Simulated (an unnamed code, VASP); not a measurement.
B in VASP and in the unnamed code

```xyz
4
Lattice="2.3184 0.0000 0.0000 -1.1592 2.0078 0.0000 0.0000 0.0000 5.4604" Properties=species:S:1:pos:R:3 pbc="T T T"
B     0.0000    0.0000    0.0000
B     0.0000    0.0000    2.7302
B     0.0000    1.3385    4.0953
B     1.1592    0.6693    1.3651
```

Alike in both runs: task relaxation of cell and atoms; functional PBEsol; k mesh 24 × 24 × 8; occupations gaussian, width 0.1 eV; no spin polarisation.

```csv
,VASP,unnamed code
version,VASP 6.6.1,unnamed code
potentials or method,"VASP PAW PBE potentials, release 64 (B)","scalar-relativistic, plane waves, PAW"
plane-wave cutoff (eV),600,420
valence electrons in the cell,12,12
```

```csv
,VASP,unnamed code,unnamed code less VASP
"gap on the k mesh at the Fermi level, each at its own relaxed structure (eV)",none,none,-
relaxed volume (Å³/atom),6.36,6.35,-0.007
relaxed length of the cell vector where the two differ most in proportion (Å),5.464,5.460,-0.0040
```

VASP's potentials were made for PBE, not for PBEsol. A gap of «none» marks a metal or a gap that the smearing closes.
